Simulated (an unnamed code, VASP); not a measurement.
# Ga2F3 in VASP and in the unnamed code

File INCAR:

```
PREC = Accurate
ENCUT = 600
EDIFF = 1E-7
ISMEAR = 0
SIGMA = 0.1
LREAL = F
LASPH = T
NELM = 100
ALGO = Normal
ISIF = 3
LWAVE = F
LCHARG = F
GGA = PE
IBRION = 2
NSW = 100
EDIFFG = -0.01
```

File KPOINTS:

```
regular mesh
0
Gamma
  12 12 8
```

Contents of POSCAR:

```
Ga2F3
1.0
    4.2048272829      0.0000000000      0.0000000000
   -2.1024136415      3.6414872455      0.0000000000
    0.0000000000      0.0000000000      4.7612699131
Ga F
2 3
Direct
    0.3333333333      0.6666666667      0.1907517113
    0.6666666667      0.3333333333      0.8092482887
    0.0000000000      0.0000000000      0.0000000000
    0.3333333333      0.6666666667      0.5974423320
    0.6666666667      0.3333333333      0.4025576680
```

Input for the unnamed code:

```yaml
crystal:
  lattice:
    - [4.2048272829, 0.0, 0.0]
    - [-2.1024136415, 3.6414872455, 0.0]
    - [0.0, 0.0, 4.7612699131]
  atoms:
    - { symbol: Ga, position: [0.3333333333, 0.6666666667, 0.1907517113] }
    - { symbol: Ga, position: [0.6666666667, 0.3333333333, 0.8092482887] }
    - { symbol: F, position: [0.0, 0.0, 0.0] }
    - { symbol: F, position: [0.3333333333, 0.6666666667, 0.597442332] }
    - { symbol: F, position: [0.6666666667, 0.3333333333, 0.402557668] }
basis:
  ecutwfc: 420
kpoints:
  mp_grid: { grid: [12, 12, 8] }
hamiltonian:
  xc: pbe
scf:
  occupations: { method: gaussian, width: 0.1 }
output:
  forces: true
  stress: true
  eigenvalues: true
  write_density: true
  write_potential: true
  elf: true
  volumetric_format: npy
relax:
  adjacent_minimum: "off"
  f_tol: 0.01
  max_steps: 80
  cell: { stress_tol: 0.05 }
```

Alike in both runs: task relaxation of cell and atoms; functional PBE; k mesh 12 × 12 × 8; occupations gaussian, width 0.1 eV; no spin polarisation.

|  | VASP | unnamed code |
| --- | --- | --- |
| version | VASP 6.6.1 | unnamed code |
| potentials or method | VASP PAW PBE potentials, release 64 (Ga_d, F) | scalar-relativistic, plane waves, PAW |
| plane-wave cutoff (eV) | 600 | 420 |
| valence electrons in the cell | 47 | 47 |

```tsv
	VASP	unnamed code	unnamed code less VASP
gap on the k mesh at the Fermi level, each at its own relaxed structure (eV)	none	none	-
relaxed volume (Å³/atom)	14.46	14.60	+0.144
relaxed length of the cell vector where the two differ most in proportion (Å)	4.826	4.770	-0.0551
```

A gap of «none» marks a metal or a gap that the smearing closes.

How long it took:

- unnamed code: 30 s of wall time on 1 thread of an Intel Xeon 6975P-C (Granite Rapids), started by `dft run input.yaml --threads 1 --pin off --max-ram 2560MiB --backend cpu --events-out ev --progress --plain --runs-dir out`.

Each time is that of a single run on a host shared with other jobs, which can slow it. The unnamed code's time covers its whole relaxation, of 4 steps. The unnamed code was a development build.
